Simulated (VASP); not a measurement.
HgTe:

```xyz
2
Lattice="0.0000 3.2892 3.2892 3.2892 0.0000 3.2892 3.2892 3.2892 0.0000" Properties=species:S:1:pos:R:3 pbc="T T T"
Hg    0.0000    0.0000    0.0000
Te    1.6446    1.6446    1.6446
```

Base run:

- Program: VASP 6.6.1
- Functional: PBEsol
- Potentials or basis: VASP PAW PBE potentials, release 64 (Hg, Te)
- Cutoff: 500 eV
- k mesh: 6 × 6 × 6
- Occupations: fermi-dirac, width 0.02 eV
- Spin: no spin polarisation

Its results: band gap on the k mesh zero (filled and empty bands touch); pressure -1.1 GPa.

Q: The run is repeated on the same cell with these changes: functional from PBEsol to LDA; potentials or basis from VASP PAW PBE potentials, release 64 (Hg, Te) to VASP PAW LDA potentials, release 64 (Hg, Te). What comes out?

A: Band gap on the k mesh zero (filled and empty bands touch); pressure -2.4 GPa.

Caveats: semilocal functionals underestimate gaps, and a narrow one can read as zero; spin-orbit coupling is left out, which moves the levels of the heavy elements; the PAW data sets were made with another functional, which shifts forces and pressure a little (at least some runs).

Wall time of the runs with 2 atoms in the input: LDA single point, 18 s on one MPI rank of Intel Xeon (Emerald Rapids); PBEsol single point, 22 s on one MPI rank of Intel Xeon 8481C. Launch command: `mpirun -np 1 vasp_std > vasp.out`. Each time covers all that its run computed. The hosts were shared with other jobs.
